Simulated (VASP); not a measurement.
# WSe2 in VASP: vibrations by perturbation theory with PBEsol

Aim: the vibrations by perturbation theory of WSe2 with PBEsol.

Everything below comes from runs of VASP 6.6.1. Logs are shortened: lines on timing, memory, paths and dates and some standing lists are left out, and cuts for length are marked.

**1. The cell of the first run**

The cell holds a slab with vacuum, 9 atoms: a = 3.271 Å, b = 3.271 Å, c = 29.185 Å, α = 90.00°, β = 90.00°, γ = 120.00°.

**2. Vibrations by perturbation theory, PBEsol**

The input, INCAR:

```
SYSTEM = WSe2
  ALGO = Normal
  EDIFF = 1E-8
  ENCUT = 520
  GGA = PS
  IBRION = 8
  ISIF = 2
  ISMEAR = 0
  KPAR = 4
  LASPH = .True.
  LCHARG = .False.
  LREAL = .False.
  LWAVE = .False.
  NELM = 80
  NSW = 1
  PREC = Accurate
  SIGMA = 0.05
```

The input, KPOINTS:

```
k-points
0
Gamma
  12 12 1
  0 0 0
```

The input, POSCAR:

```
WSe2
1.0
    3.2709028599      0.0000000000      0.0000000000
   -1.6354514299      2.8326849700      0.0000000000
    0.0000000000      0.0000000000     29.1847504091
W Se
3 6
Direct
    0.6666666667      0.3333333333      0.0000000000
    0.3333333333      0.6666666667      0.7734641576
    0.3333333333      0.6666666667      0.2265358424
    0.3333333333      0.6666666667      0.0573689705
    0.6666666667      0.3333333333      0.8308403050
    0.6666666667      0.3333333333      0.2838341585
    0.3333333333      0.6666666667      0.9426310295
    0.6666666667      0.3333333333      0.7161658415
    0.6666666667      0.3333333333      0.1691596950
```

Potentials or basis: VASP PAW PBE potentials, release 64 (W_sv, Se).

Started as:

```
$ cat potpaw_PBE.64/W_sv/POTCAR potpaw_PBE.64/Se/POTCAR > POTCAR
$ mpirun -np 4 vasp_std > vasp.out
```

OUTCAR:

```text
SYSTEM = WSe2
   EDIFF = 1E-8
   ENCUT = 520
   GGA = PS
   IBRION = 8
   ISIF = 2
   ISMEAR = 0
   LASPH = .True.
   LREAL = .False.
   NELM = 80
   NSW = 1
   PREC = Accurate

 ion  position               nearest neighbor table
   1  0.667  0.333  0.000-   4 2.52   7 2.52   4 2.52   7 2.52   4 2.52   7 2.52
   2  0.333  0.667  0.773-   8 2.52   8 2.52   8 2.52   5 2.52   5 2.52   5 2.52
   3  0.333  0.667  0.227-   6 2.52   6 2.52   6 2.52   9 2.52   9 2.52   9 2.52
   4  0.333  0.667  0.057-   1 2.52   1 2.52   1 2.52
   5  0.667  0.333  0.831-   2 2.52   2 2.52   2 2.52
   6  0.667  0.333  0.284-   3 2.52   3 2.52   3 2.52
   7  0.333  0.667  0.943-   1 2.52   1 2.52   1 2.52
   8  0.667  0.333  0.716-   2 2.52   2 2.52   2 2.52
   9  0.667  0.333  0.169-   3 2.52   3 2.52   3 2.52

  LATTYP: Found a hexagonal cell.
 ALAT       =     3.2709028599
 C/A-ratio  =     8.9225365776

  Lattice vectors:

 A1 = (   3.2709028599,   0.0000000000,   0.0000000000)
 A2 = (  -1.6354514299,   2.8326849700,   0.0000000000)
 A3 = (   0.0000000000,   0.0000000000,  29.1847504091)

Analysis of symmetry for initial positions (statically):
=====================================================================
 Subroutine PRICEL returns:
[... 1185 lines left out ...]
  --------------------------------------------------------------------------------
  x     0.00000    -0.00000     0.00000     3.70214     0.00000    13.57921
  y     3.70214    -3.70214    -0.00000    -0.00000    14.37792     0.00000
  z    11.16704    11.16704    29.16323     0.00000     0.00000     0.00000

 SECOND DERIVATIVES (NOT SYMMETRIZED)
 ------------------------------------
               1X          1Y          1Z          2X          2Y          2Z          3X          3Y          3Z          4X          4Y          4Z          5X          5Y          5Z          6X          6Y          6Z          7X          7Y          7Z          8X          8Y          8Z          9X          9Y          9Z
  1X   -18.965878   -0.000000    0.000000    0.026995    0.000000   -0.000000    0.026995    0.000000    0.000000    9.430308    0.000000   -0.000000    0.032248    0.000000    0.000000   -0.006612   -0.000000   -0.000000    9.430308    0.000000    0.000000   -0.006612   -0.000000    0.000000    0.032248    0.000000   -0.000000
  1Y    -0.000000  -18.965878    0.000000    0.000000    0.026995    0.000000    0.000000    0.026995   -0.000000    0.000000    9.430308    0.000000    0.000000    0.032248    0.000000   -0.000000   -0.006612    0.000000    0.000000    9.430308   -0.000000   -0.000000   -0.006612   -0.000000    0.000000    0.032248    0.000000
  1Z     0.000000    0.000000  -29.596674    0.000000    0.000000    0.055259    0.000000   -0.000000    0.055259   -0.000000   -0.000000   14.722798   -0.000000    0.000000    0.072413   -0.000000    0.000000   -0.052133    0.000000    0.000000   14.722798    0.000000   -0.000000   -0.052133    0.000000    0.000000    0.072413
  2X     0.030951    0.000000    0.000000  -19.017631   -0.000000    0.000000   -0.034711   -0.000000   -0.000000   -0.004401   -0.000000    0.000000    9.437834    0.000000    0.000000   -0.008742   -0.000000   -0.000000    0.035949    0.000000    0.000000    9.568486    0.000000    0.000000   -0.007736   -0.000000    0.000000
  2Y     0.000000    0.030951    0.000000   -0.000000  -19.017631   -0.000000   -0.000000   -0.034711    0.000000   -0.000000   -0.004401    0.000000    0.000000    9.437834    0.000000   -0.000000   -0.008742    0.000000    0.000000    0.035949    0.000000    0.000000    9.568486    0.000000   -0.000000   -0.007736    0.000000
  2Z     0.000000    0.000000    0.072660   -0.000000    0.000000  -29.778050   -0.000000    0.000000    0.014609    0.000000    0.000000   -0.023885    0.000000   -0.000000   14.734554    0.000000   -0.000000   -0.020858   -0.000000   -0.000000    0.048011    0.000000   -0.000000   14.945739    0.000000    0.000000    0.007220
  3X     0.030951    0.000000   -0.000000   -0.034711   -0.000000    0.000000  -19.017631   -0.000000   -0.000000    0.035949    0.000000    0.000000   -0.007736   -0.000000   -0.000000    9.568486    0.000000    0.000000   -0.004401   -0.000000   -0.000000   -0.008742   -0.000000    0.000000    9.437834    0.000000   -0.000000
  3Y     0.000000    0.030951    0.000000   -0.000000   -0.034711    0.000000   -0.000000  -19.017631    0.000000    0.000000    0.035949    0.000000   -0.000000   -0.007736   -0.000000    0.000000    9.568486   -0.000000   -0.000000   -0.004401    0.000000   -0.000000   -0.008742   -0.000000    0.000000    9.437834    0.000000
  3Z    -0.000000    0.000000    0.072660    0.000000    0.000000    0.014609    0.000000   -0.000000  -29.778050    0.000000    0.000000    0.048011   -0.000000    0.000000    0.007220   -0.000000    0.000000   14.945739    0.000000   -0.000000   -0.023885   -0.000000    0.000000   -0.020858   -0.000000    0.000000   14.734554
  4X     9.419742    0.000000   -0.000000   -0.005336   -0.000000    0.000000    0.032589    0.000000    0.000000   -9.125767   -0.000000    0.000000   -0.004229   -0.000000    0.000000   -0.004919   -0.000000   -0.000000   -0.360458   -0.000000   -0.000000    0.003558    0.000000    0.000000    0.044819    0.000000    0.000000
  4Y     0.000000    9.419742    0.000000   -0.000000   -0.005336    0.000000    0.000000    0.032589    0.000000   -0.000000   -9.125767    0.000000   -0.000000   -0.004229    0.000000   -0.000000   -0.004919    0.000000   -0.000000   -0.360458    0.000000    0.000000    0.003558    0.000000    0.000000    0.044819    0.000000
  4Z    -0.000000    0.000000   14.685002    0.000000    0.000000   -0.012678   -0.000000    0.000000    0.055511    0.000000   -0.000000  -16.406915    0.000000    0.000000    0.007436    0.000000   -0.000000    0.036656   -0.000000    0.000000    1.561672    0.000000    0.000000    0.016048    0.000000   -0.000000    0.057269
  5X     0.030892    0.000000    0.000000    9.413640    0.000000    0.000000    0.016001    0.000000    0.000000   -0.006447   -0.000000    0.000000   -9.126829   -0.000000   -0.000000    0.003019    0.000000    0.000000    0.042690    0.000000   -0.000000   -0.377311   -0.000000    0.000000    0.004346    0.000000   -0.000000
  5Y     0.000000    0.030892    0.000000    0.000000    9.413640    0.000000    0.000000    0.016001    0.000000   -0.000000   -0.006447    0.000000   -0.000000   -9.126829    0.000000    0.000000    0.003019    0.000000    0.000000    0.042690    0.000000   -0.000000   -0.377311    0.000000    0.000000    0.004346   -0.000000
  5Z     0.000000    0.000000    0.022191   -0.000000    0.000000   14.719508    0.000000    0.000000   -0.006097    0.000000    0.000000    0.025501   -0.000000    0.000000  -16.459768   -0.000000   -0.000000    0.062523   -0.000000    0.000000    0.072248    0.000000    0.000000    1.609150    0.000000    0.000000   -0.045256
  6X    -0.008427   -0.000000   -0.000000    0.017118    0.000000    0.000000    9.541071    0.000000    0.000000   -0.006550   -0.000000    0.000000    0.003201    0.000000    0.000000   -9.176441   -0.000000   -0.000000    0.001976    0.000000    0.000000    0.004895    0.000000    0.000000   -0.376841   -0.000000    0.000000
  6Y    -0.000000   -0.008427    0.000000    0.000000    0.017118    0.000000    0.000000    9.541071    0.000000   -0.000000   -0.006550    0.000000    0.000000    0.003201    0.000000   -0.000000   -9.176441    0.000000    0.000000    0.001976   -0.000000    0.000000    0.004895    0.000000   -0.000000   -0.376841    0.000000
  6Z     0.000000    0.000000    0.002291    0.000000   -0.000000   -0.009526    0.000000   -0.000000   14.959814   -0.000000   -0.000000    0.017798   -0.000000    0.000000    0.040979   -0.000000    0.000000  -16.557419   -0.000000    0.000000   -0.002477   -0.000000    0.000000   -0.039650   -0.000000    0.000000    1.588190
  7X     9.419742    0.000000    0.000000    0.032589    0.000000   -0.000000   -0.005336   -0.000000    0.000000   -0.360458   -0.000000    0.000000    0.044819    0.000000   -0.000000    0.003558    0.000000    0.000000   -9.125767   -0.000000   -0.000000   -0.004919   -0.000000   -0.000000   -0.004229   -0.000000   -0.000000
  7Y     0.000000    9.419742   -0.000000    0.000000    0.032589   -0.000000   -0.000000   -0.005336   -0.000000   -0.000000   -0.360458    0.000000    0.000000    0.044819    0.000000    0.000000    0.003558    0.000000   -0.000000   -9.125767   -0.000000   -0.000000   -0.004919    0.000000   -0.000000   -0.004229   -0.000000
  7Z     0.000000   -0.000000   14.685002    0.000000   -0.000000    0.055511   -0.000000    0.000000   -0.012678    0.000000   -0.000000    1.561672   -0.000000    0.000000    0.057269    0.000000    0.000000    0.016048    0.000000    0.000000  -16.406915   -0.000000   -0.000000    0.036656   -0.000000   -0.000000    0.007436
  8X    -0.008427   -0.000000    0.000000    9.541071    0.000000    0.000000    0.017118    0.000000   -0.000000    0.001976    0.000000    0.000000   -0.376841   -0.000000    0.000000    0.004895    0.000000    0.000000   -0.006550   -0.000000    0.000000   -9.176441   -0.000000    0.000000    0.003201    0.000000    0.000000
  8Y    -0.000000   -0.008427   -0.000000    0.000000    9.541071    0.000000    0.000000    0.017118   -0.000000    0.000000    0.001976    0.000000   -0.000000   -0.376841   -0.000000    0.000000    0.004895   -0.000000   -0.000000   -0.006550   -0.000000   -0.000000   -9.176441   -0.000000    0.000000    0.003201    0.000000
  8Z    -0.000000   -0.000000    0.002291    0.000000    0.000000   14.959814    0.000000    0.000000   -0.009526   -0.000000    0.000000   -0.002477    0.000000   -0.000000    1.588190    0.000000   -0.000000   -0.039650    0.000000    0.000000    0.017798    0.000000   -0.000000  -16.557419    0.000000    0.000000    0.040979
  9X     0.030892    0.000000    0.000000    0.016001    0.000000   -0.000000    9.413640    0.000000    0.000000    0.042690    0.000000    0.000000    0.004346    0.000000   -0.000000   -0.377311   -0.000000    0.000000   -0.006447   -0.000000   -0.000000    0.003019    0.000000    0.000000   -9.126829   -0.000000    0.000000
  9Y     0.000000    0.030892   -0.000000    0.000000    0.016001    0.000000    0.000000    9.413640    0.000000    0.000000    0.042690    0.000000    0.000000    0.004346    0.000000   -0.000000   -0.377311    0.000000   -0.000000   -0.006447   -0.000000    0.000000    0.003019    0.000000   -0.000000   -9.126829   -0.000000
  9Z     0.000000    0.000000    0.022191   -0.000000    0.000000   -0.006097    0.000000   -0.000000   14.719508    0.000000    0.000000    0.072248   -0.000000    0.000000   -0.045256    0.000000    0.000000    1.609150   -0.000000    0.000000    0.025501    0.000000   -0.000000    0.062523    0.000000    0.000000  -16.459768

 Eigenvectors and eigenvalues of the dynamical matrix
   1 f  =    9.252799 THz    58.137048 2PiTHz  308.640136 cm-1    38.266483 meV
   2 f  =    9.249500 THz    58.116323 2PiTHz  308.530114 cm-1    38.252842 meV
   3 f  =    9.215540 THz    57.902946 2PiTHz  307.397329 cm-1    38.112394 meV
   4 f  =    7.505695 THz    47.159674 2PiTHz  250.363043 cm-1    31.041047 meV
   5 f  =    7.468274 THz    46.924552 2PiTHz  249.114821 cm-1    30.886288 meV
   6 f  =    7.456117 THz    46.848165 2PiTHz  248.709295 cm-1    30.836009 meV
[... 16 lines left out ...]
  23 f  =    0.280729 THz     1.763870 2PiTHz    9.364099 cm-1     1.161000 meV
  24 f  =    0.280729 THz     1.763870 2PiTHz    9.364099 cm-1     1.161000 meV
  25 f/i=    0.001750 THz     0.010996 2PiTHz    0.058374 cm-1     0.007237 meV
  26 f/i=    0.002824 THz     0.017744 2PiTHz    0.094198 cm-1     0.011679 meV
  27 f/i=    0.002824 THz     0.017744 2PiTHz    0.094198 cm-1     0.011679 meV

 ELASTIC MODULI CONTR FROM IONIC RELAXATION (kBar)
 Direction    XX          YY          ZZ          XY          YZ          ZX
 --------------------------------------------------------------------------------
 XX        -316.4335   -192.1162   -678.0740     -0.0000     -0.0000     -0.0000
 YY        -192.1162   -316.4335   -678.0740     -0.0000      0.0000      0.0000
 ZZ        -678.0740   -678.0740  -1826.8624     -0.0000     -0.0000      0.0000
 XY          -0.0000     -0.0000     -0.0000    -62.1587     -0.0000      0.0000
 YZ          -0.0000      0.0000     -0.0000     -0.0000   -906.8660     -0.0000
 ZX          -0.0000      0.0000      0.0000      0.0000     -0.0000   -812.0862
 --------------------------------------------------------------------------------
```

Wall time 49 min (4 MPI ranks of Intel Xeon 6975P-C (Granite Rapids), shared host); peak memory 1.8 GiB.

Results:

- Highest phonon frequency at Γ, LO-TO splitting left out: 309 cm⁻¹

Phonon frequencies in cm⁻¹ (negative: imaginary):
```
              q point                                                                                    frequencies
(0.000, 0.000, 0.000)  0 0 0 9 9 14 17 17 24 173 173 174 174 174 174 246 246 247 247 247 247 249 249 250 307 309 309
```

Caveat: there is no dipole correction, which matters where the two faces differ; spin-orbit coupling is left out, which moves the levels of the heavy elements.
